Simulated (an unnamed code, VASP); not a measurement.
## One calculation of Ca, two programs

```
Ca
1.0
    -2.19041    2.19041    2.19041
     2.19041   -2.19041    2.19041
     2.19041    2.19041   -2.19041
Ca
1
Direct
  0.00000 0.00000 0.00000
```

Alike in both runs: task single point; functional PBE; k mesh 13 × 13 × 13; occupations fermi-dirac, width 0.08 eV; no spin polarisation.

|  | VASP | unnamed code |
| --- | --- | --- |
| version | VASP 6.6.1 | unnamed code |
| potentials or method | VASP PAW PBE potentials, release 64 (Ca_sv), cutoff 520 eV | all-electron LAPW, scalar-relativistic |

The unnamed code gave:

| Quantity | Value |
| --- | --- |
| pressure (GPa) | 0.0 |

Q: What did VASP give for the same quantities?

A: Pressure (GPa): 0.1.

The unnamed code ran all-electron here, and VASP with PAW potentials.
